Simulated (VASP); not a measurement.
# Ta (Im-3m) in VASP: single point with PBE

Aim: the single point of Ta with PBE.

All numbers are computed with VASP 6.6.1; they aren't measurements. Logs are shortened: lines on timing, memory, paths and dates and some standing lists are left out, and cuts for length are marked.

## (1) The cell of the first run

Symmetry: Im-3m, No. 229, cubic system. The conventional cell has a = 3.322 Å, b = 3.322 Å, c = 3.322 Å, α = 90.00°, β = 90.00°, γ = 90.00°. Within 3.8 Å of Ta (site symmetry m-3m) lie 14 Ta at 2.88 to 3.32 Å.

## (2) Single point, PBE (18.32 Å³/atom)

INCAR

```
PREC = Accurate
ENCUT = 500
EDIFF = 1E-6
ISMEAR = 0
SIGMA = 0.05
LREAL = F
LASPH = T
NELM = 120
ALGO = Normal
ISIF = 2
LWAVE = F
LCHARG = F
GGA = PE
NBANDS = 12
GGA_COMPAT = F
```

KPOINTS

```
regular mesh
0
Gamma
  18 18 18
```

POSCAR

```
Ta
1.0
   -1.6608405867      1.6608405867      1.6608405867
    1.6608405867     -1.6608405867      1.6608405867
    1.6608405867      1.6608405867     -1.6608405867
Ta
1
Direct
    0.0000000000      0.0000000000      0.0000000000
```

Potentials or basis: VASP PAW PBE potentials, release 64 (Ta_pv).

Command:

```bash
$ cat potpaw_PBE.64/Ta_pv/POTCAR > POTCAR
$ mpirun -np 1 vasp_std > vasp.out
```

OUTCAR:

```text
PREC = Accurate
   ENCUT = 500
   EDIFF = 1E-6
   ISMEAR = 0
   LREAL = F
   LASPH = T
   NELM = 120
   ISIF = 2
   GGA = PE

 ion  position               nearest neighbor table
   1  0.000  0.000  0.000-

  LATTYP: Found a body centered cubic cell.
 ALAT       =     3.3216811734

  Lattice vectors:

 A1 = (  -1.6608405867,   1.6608405867,   1.6608405867)
 A2 = (   1.6608405867,  -1.6608405867,   1.6608405867)
 A3 = (   1.6608405867,   1.6608405867,  -1.6608405867)

Analysis of symmetry for initial positions (statically):
=====================================================================
 Subroutine PRICEL returns:
 Original cell was already a primitive cell.

 Routine SETGRP: Setting up the symmetry group for a
 body centered cubic supercell.

 Subroutine GETGRP returns: Found 48 space group operations
 (whereof 48 operations were pure point group operations)
 out of a pool of 48 trial point group operations.

The static configuration has the point symmetry O_h .

Analysis of symmetry for dynamics (positions and initial velocities):
=====================================================================
 Subroutine PRICEL returns:
 Original cell was already a primitive cell.

 Routine SETGRP: Setting up the symmetry group for a
 body centered cubic supercell.

 Subroutine GETGRP returns: Found 48 space group operations
 (whereof 48 operations were pure point group operations)
 out of a pool of 48 trial point group operations.

The dynamic configuration has the point symmetry O_h .

 Subroutine INISYM returns: Found 48 space group operations
 (whereof 48 operations are pure point group operations),
 and found     1 'primitive' translations

----------------------------------------------------------------------------------------

                                     Primitive cell

  volume of cell :      18.3250

  direct lattice vectors                    reciprocal lattice vectors
    -1.660840587  1.660840587  1.660840587     0.000000000  0.301052373  0.301052373
     1.660840587 -1.660840587  1.660840587     0.301052373  0.000000000  0.301052373
     1.660840587  1.660840587 -1.660840587     0.301052373  0.301052373  0.000000000

  length of vectors
     2.876660279  2.876660279  2.876660279     0.425752349  0.425752349  0.425752349

  position of ions in fractional coordinates (direct lattice)
     0.000000000  0.000000000  0.000000000

  ion indices of the primitive-cell ions
   primitive index   ion index
                 1           1

----------------------------------------------------------------------------------------

 KPOINTS: regular mesh

Automatic generation of k-mesh.
 Grid dimensions read from file:
 generate k-points for:   18   18   18

 Generating k-lattice:

  Cartesian coordinates                     Fractional coordinates (reciprocal lattice)
     0.000000000  0.016725132  0.016725132     0.055555556  0.000000000  0.000000000
     0.016725132  0.000000000  0.016725132     0.000000000  0.055555556  0.000000000
     0.016725132  0.016725132  0.000000000     0.000000000  0.000000000  0.055555556

  Length of vectors
     0.023652908  0.023652908  0.023652908

  Shift w.r.t. Gamma in fractional coordinates (k-lattice)
     0.000000000  0.000000000  0.000000000

 Subroutine IBZKPT returns following result:
 ===========================================

 Found    195 irreducible k-points:

 Following reciprocal coordinates:
            Coordinates               Weight
  0.000000  0.000000  0.000000      1.000000
  0.055556  0.000000  0.000000     12.000000
  0.111111  0.000000  0.000000     12.000000
  0.166667  0.000000  0.000000     12.000000
  0.222222  0.000000  0.000000     12.000000
  0.277778  0.000000  0.000000     12.000000
[... 16 lines left out ...]
  0.333333  0.111111  0.000000     48.000000
  0.388889  0.111111  0.000000     48.000000
 [... further k-points ...]
   k-points           NKPTS =    195   k-points in BZ     NKDIM =    195   number of bands    NBANDS=     12
   number of dos      NEDOS =    301   number of ions     NIONS =      1
   total plane-waves  NPLWV =  13824
   dimension x,y,z NGX =    24 NGY =   24 NGZ =   24
   dimension x,y,z NGXF=    48 NGYF=   48 NGZF=   48
   ions per type =               1
   NGX,Y,Z   is equivalent  to a cutoff of  13.87, 13.87, 13.87 a.u.
   NGXF,Y,Z  is equivalent  to a cutoff of  27.74, 27.74, 27.74 a.u.
 SYSTEM =  unknown system
   PREC   = accura    normal or accurate (medium, high low for compatibility)
   ISTART =      0    job   : 0-new  1-cont  2-samecut
   ICHARG =      2    charge: 1-file 2-atom 10-const
   ISPIN  =      1    spin polarized calculation?
   LNONCOLLINEAR =      F non collinear calculations
   LSORBIT =      F    spin-orbit coupling
   LASPH  =      T    aspherical Exc in radial PAW
   ENCUT  =  500.0 eV  36.75 Ry    6.06 a.u.   5.24  5.24  5.24*2*pi/ulx,y,z
   NELM   =    120;   NELMIN=  2; NELMDL= -5     # of ELM steps
   EDIFF  = 0.1E-05   stopping-criterion for ELM
   LREAL  =      F    real-space projection
   EDIFFG = 0.1E-04   stopping-criterion for IOM
   NSW    =      0    number of steps for IOM
   IBRION =     -1    ionic relax: 0-MD 1-quasi-New 2-CG
   NFREE  =      0    steps in history (QN), initial steepest desc. (CG)
   ISIF   =      2    stress and relaxation
   ISYM   =      2    0-nonsym 1-usesym 2-fastsym
   POTIM  = 0.5000    time-step for ionic-motion
   TEBEG  =    0.0;   TEEND  =   0.0 temperature during run
   PSTRESS=    0.0 pullay stress
   NELECT =      11.0000    total number of electrons
   NUPDOWN=      -1.0000    fix difference up-down
   EMIN   =  10.00;   EMAX   =-10.00  energy-range for DOS
   EFERMI =   0.00;   METHOD = LEGACY
   ISMEAR =     0;   SIGMA  =   0.05  broadening in eV -4-tet -1-fermi 0-gaus
   EFERMI_NEDOS =   21; number of points for ismear=-14 and -15
   IALGO  =     38    algorithm
   IMIX   =      4    mixing-type and parameters
     AMIX     =   0.40;   BMIX     =  1.00
     AMIX_MAG =   1.60;   BMIX_MAG =  1.00
  volume/ion in A,a.u.               =      18.32       123.66
  Fermi-wavevector in a.u.,A,eV,Ry     =   1.380992  2.609696 25.948194  1.907138
  Thomas-Fermi vector in A             =   2.505818
   LORBIT       =      0    0 simple, 1 ext, 2 COOP (PROOUT), +10 PAW based schemes
   GGA     = PE    functional components
   LHFCALC =     F    Hartree Fock is set to
   AEXX    =    0.0000 exact exchange contribution
   IVDW    =     0    specifies the selected vdW correction
   LEPSILON=     F    determine dielectric tensor
   LRPA    =     F    only Hartree local field effects (RPA)
 non-spin polarized calculation
 Gauss-broadening in eV      SIGMA  =   0.05
  energy-cutoff  :      500.00
  volume of cell :       18.32
 maximum number of plane-waves:       478
 NGX is ok and might be reduce to    24

 number of electron      11.0000000 magnetization

 Free energy of the ion-electron system (eV)
  ---------------------------------------------------
  ext. energy  EPLUGINS =         0.00000000
  ---------------------------------------------------
  free energy    TOTEN  =       -11.81394498 eV

  energy without entropy =      -11.81247226  energy(sigma->0) =      -11.81320862

 E-fermi :   5.3648     XC(G=0): -12.5301

 val. band max:        5.3551669270   @ k =   0.3333   0.1667   0.0556
 cond. band min:       5.3748295786   @ k =  -0.2778   0.3889   0.1111
 fundamental gap:      0.0196626516
 Fermi energy:         5.3647927907

 k-point     1 :       0.0000    0.0000    0.0000
  band No.  band energies     occupation
      1     -27.7927      2.00000
      2     -27.7927      2.00000
      3     -27.7927      2.00000
      4      -2.5025      2.00000
      5       6.0818      0.00000
      6       6.0818      0.00000
      7       6.0818      0.00000
      8       9.2940      0.00000
      9       9.2940      0.00000
     10      19.9856      0.00000
     11      20.2766      0.00000
     12      20.2766      0.00000

 k-point     2 :       0.0556    0.0000    0.0000
  band No.  band energies     occupation
      1     -27.8290      2.00000
      2     -27.8039      2.00000
      3     -27.7928      2.00000
      4      -2.3669      2.00000
      5       5.9935      0.00000
      6       6.0570      0.00000
      7       6.2140      0.00000
      8       9.1492      0.00000
      9       9.2942      0.00000
     10      19.9857      0.00000
     11      20.3990      0.00000
     12      20.5147      0.00000

 k-point     3 :       0.1111    0.0000    0.0000
  band No.  band energies     occupation
      1     -27.9324      2.00000
      2     -27.8360      2.00000
      3     -27.7933      2.00000
      4      -1.9739      2.00000
      5       5.7501      0.00000
      6       5.9520      0.00000
      7       6.6068      0.00000
      8       8.8448      0.00000
      9       9.3022      0.00000
     10      19.9852      0.00000
     11      20.7049      0.00000
     12      21.2054      0.00000
[... 286 lines left out ...]
 k-point    23 :       0.3333    0.1111    0.0000
  band No.  band energies     occupation
      1     -28.7568      2.00000
      2     -28.1443      2.00000
      3     -27.8464      2.00000
      4       1.3472      2.00000
      5       4.1024      2.00000
      6       5.3935      0.41619
      7       8.9748      0.00000
      8      10.1214      0.00000
      9      12.1002      0.00000
     10      17.5769      0.00000
     11      18.9420      0.00000
     12      19.9953      0.00000

 k-point    24 :       0.3889    0.1111    0.0000
  band No.  band energies     occupation
      1     -28.8324      2.00000
      2     -28.1818      2.00000
      3     -27.8477      2.00000
      4       1.4282      2.00000
      5       3.9710      2.00000
      6       5.9570      0.00000
      7       9.0392      0.00000
      8      10.3016      0.00000
      9      13.0781      0.00000
     10      16.5933      0.00000
     11      18.2262      0.00000
     12      19.9927      0.00000

 [... further k-points ...]
[... 5 lines left out ...]
  --------------------------------------------------------------------------------------
  -------------------------------------------------------------------------------------
  Total       -0.0449271     -0.0449271     -0.0449271     -0.0000000     -0.0000000      0.0000000
  in kB       -3.9280305     -3.9280305     -3.9280305     -0.0000000     -0.0000000      0.0000000
  external PRESSURE =      -3.9280305 kB  Pullay stress =       0.0000000 kB

 VOLUME and BASIS-vectors are now :
 -----------------------------------------------------------------------------
  energy-cutoff  :      500.00
  volume of cell :       18.32
      direct lattice vectors                 reciprocal lattice vectors
    -1.660840587  1.660840587  1.660840587     0.000000000  0.301052373  0.301052373
     1.660840587 -1.660840587  1.660840587     0.301052373  0.000000000  0.301052373
     1.660840587  1.660840587 -1.660840587     0.301052373  0.301052373  0.000000000

 POSITION                                       TOTAL-FORCE (eV/Angst)
 -----------------------------------------------------------------------------------
      0.00000      0.00000      0.00000        -0.000000      0.000000     -0.000000
 -----------------------------------------------------------------------------------
    total drift:                                0.000000      0.000000      0.000000

  FREE ENERGIE OF THE ION-ELECTRON SYSTEM (eV)
  ---------------------------------------------------
  free  energy   TOTEN  =       -11.8139449835 eV

  energy  without entropy=      -11.8124722649  energy(sigma->0) =      -11.81320862
```

Wall time 27 s (1 thread of Intel Xeon (Emerald Rapids), shared host); peak memory 0.17 GiB.

What came out:

| Quantity | Value |
| --- | --- |
| Free energy | -11.8139 eV |
| Pressure | -0.4 GPa |
| Band gap on the k mesh | zero (an odd number of electrons rules out a gap without spin polarisation) |

Caveat: spin-orbit coupling is left out, which moves the levels of the heavy elements.
